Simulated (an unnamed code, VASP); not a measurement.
Ni3Ge in VASP and in the unnamed code

```
Ni Ge
1.0
     3.48882    0.00000    0.00000
     0.00000    3.48882    0.00000
     0.00000    0.00000    3.48882
Ni Ge
3 1
Direct
  0.50000 0.00000 0.50000
  0.00000 0.50000 0.50000
  0.50000 0.50000 0.00000
  0.00000 0.00000 0.00000
```

Alike in both runs: task relaxation of cell and atoms; functional LDA; k mesh 12 × 12 × 12; occupations fermi-dirac, width 0.15 eV; no spin polarisation.

```csv
,VASP,unnamed code
version,VASP 6.6.1,unnamed code
potentials or method,"VASP PAW LDA potentials, release 64 (Ni, Ge_d)","scalar-relativistic, plane waves, PAW"
plane-wave cutoff (eV),600,420
valence electrons in the cell,44,68
```

```tsv
	VASP	unnamed code	unnamed code less VASP
gap on the k mesh at the Fermi level, each at its own relaxed structure (eV)	none	none	-
relaxed volume (Å³/atom)	10.65	10.63	-0.014
relaxed length of the cell vector where the two differ most in proportion (Å)	3.492	3.491	-0.0016
```

LDA's correlation is that of Perdew and Zunger in VASP and of Perdew and Wang (1992) in the unnamed code. A gap of «none» marks a metal or a gap that the smearing closes. VASP's potentials hold 44 valence electrons a cell and the unnamed code's 68, so a difference there can come from the potentials and not from the codes.

Cost of the runs:

|  | VASP | unnamed code |
| --- | --- | --- |
| wall time | not given | 5 s |
| run on | 1 core | 4 threads |
| processor | AMD EPYC 9R45 (Zen 5) | virtual AMD Turin (Zen 5) |
| launch command | `mpirun -np 1 vasp_std > vasp.out` | `dft run input.yaml --threads 4 --pin off --max-ram 12288MiB --backend cpu --events-out ev --progress --plain --runs-dir out` |

Each run was timed once on a shared host, so it is rough. The unnamed code's time covers its whole relaxation, of 4 steps. The unnamed code was a development build.
